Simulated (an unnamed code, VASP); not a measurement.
## One calculation of Sb, two programs

```
CELL_PARAMETERS angstrom
3.13022 0.00000 0.00000
0.00000 3.13022 0.00000
0.00000 0.00000 3.13022
ATOMIC_POSITIONS crystal
Sb 0.00000 0.00000 0.00000
```

Alike in both runs: task single point; functional LDA; k mesh 14 × 14 × 14; occupations gaussian, width 0.1 eV; no spin polarisation.

|  | VASP | unnamed code |
| --- | --- | --- |
| version | VASP 6.6.1 | unnamed code |
| potentials or method | VASP PAW LDA potentials, release 64 (Sb), cutoff 500 eV | scalar-relativistic, plane waves, PAW |
| valence electrons in the cell | 5 | 15 |

VASP gave:

```
gap on the k mesh at the Fermi level (eV) : none
pressure (GPa)                            : -4.5
```

Estimate the unnamed code's values.

gap on the k mesh at the Fermi level (eV): none; pressure (GPa): -4.6.

LDA's correlation is that of Perdew and Zunger in VASP and of Perdew and Wang (1992) in the unnamed code. A gap of «none» marks a metal or a gap that the smearing closes. VASP's potentials hold 5 valence electrons a cell and the unnamed code's 15, so a difference there can come from the potentials and not from the codes.

Neither program's run includes spin-orbit coupling.

How long it took:

- unnamed code: 0.7 s of wall time on 4 threads of an AMD EPYC 7R43 (Zen 3), started by `dft run input.yaml --threads 4 --pin off --max-ram 10240MiB --backend cpu --events-out ev --progress --plain --runs-dir out`.

Each time is that of a single run on a host shared with other jobs, which can slow it. A run may also have computed things that aren't shown. The unnamed code was a development build.
